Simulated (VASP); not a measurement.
Here is a VASP 6.6.1 calculation.

File INCAR:

```
ALGO = Normal
EDIFF = 1E-6
ENCUT = 600
GGA = PE
GGA_COMPAT = False
ISIF = 2
ISMEAR = -1
LASPH = True
LCHARG = True
LELF = True
LREAL = False
LVHAR = True
LWAVE = False
NBANDS = 16
NELM = 120
PREC = Accurate
SIGMA = 0.15
```

File KPOINTS:

```
Automatic mesh
0
Gamma
  2 2 2
  0.5 0.5 0.5
```

The input POSCAR:

```
NaCI
1.0
   -2.2230403500      4.3503503744     -0.4803353145
   -4.7511331803      0.3300224112      0.4839598045
   -2.0719951112      2.3694701945      3.8984530566
Na I C
1 1 1
Direct
    0.3429210000      0.6019180000      0.3124980000
    0.5671990000      0.7343330000      0.5570340000
    1.0432720000      1.3466210000      1.0498940000
```

Potentials or basis: VASP PAW PBE potentials, release 64 (Na_pv, I, C).

Launch:

```bash
$ cat potpaw_PBE.64/Na_pv/POTCAR potpaw_PBE.64/I/POTCAR potpaw_PBE.64/C/POTCAR > POTCAR
$ mpirun -np 1 vasp_std > vasp.out
```

Q: Predict the pressure.

A: 2.3 GPa.

Q: Estimate the largest force.

A: 2.676 eV/Å.

Forces in eV/Å, atoms in the order of the input:
```
Na   1.758 -1.760 -0.987
I   -1.040  1.484  0.943
C   -0.718  0.276  0.043
```

Caveat: the k points lie up to 0.81 Å⁻¹ apart; forces of over 1 eV/Å act on the atoms, so gaps and moduli don't describe the material at rest.

Timing: the PBE single point behind this (3 atoms in its input) took 21 s of wall time on one MPI rank of Intel Xeon 8259CL. The host was shared, so the time is rough.
